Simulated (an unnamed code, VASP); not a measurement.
**BW: VASP beside the unnamed code**

```
B W
1.0
     3.69446    0.00000    0.00000
    -1.84723    3.19950    0.00000
     0.00000    0.00000   31.36000
B W
2 2
Direct
  0.00000 0.00000 0.24983
  0.00000 0.00000 0.32415
  0.33333 0.66667 0.25005
  0.33333 0.66667 0.32393
```

Alike in both runs: functional PBE; dispersion D3(BJ); k mesh 6 × 6 × 1; occupations gaussian, width 0.1 eV; no spin polarisation.

The unnamed code relaxed the structure, and its values are those at the end. VASP's run is a single point on that final structure, the one shown.

|  | VASP | unnamed code |
| --- | --- | --- |
| version | VASP 6.6.1 | unnamed code |
| potentials or method | VASP PAW PBE potentials, release 64 (B, W_sv) | scalar-relativistic, plane waves, PAW |
| plane-wave cutoff (eV) | 420 | 420 |
| valence electrons in the cell | 34 | 34 |

```tsv
	VASP	unnamed code	unnamed code less VASP
gap on the k mesh at the Fermi level (eV)	none	none	-
rms of the force components (eV/Å)	0.084	0.000	-0.0836
```

A gap of «none» marks a metal or a gap that the smearing closes. The unnamed code's warnings: slab cell height set, structure snapped to symmetry.

Spin-orbit coupling is off throughout.

Cost of the runs:

|  | VASP | unnamed code |
| --- | --- | --- |
| wall time | not given | 241 s |
| run on | 1 core | 1 thread |
| processor | Intel Xeon (Emerald Rapids) | Intel Xeon at 2.5 GHz (Skylake/Cascade Lake) |
| launch command | `mpirun -np 1 vasp_std > vasp.out` | `dft run input.yaml --threads 1 --pin off --max-ram 2560MiB --backend cpu --events-out ev --progress --plain --runs-dir out` |

Each run was timed once on a shared host, so it is rough. The unnamed code's time covers its whole relaxation, of 13 steps. The unnamed code was a development build. These times show the scale of the cost.
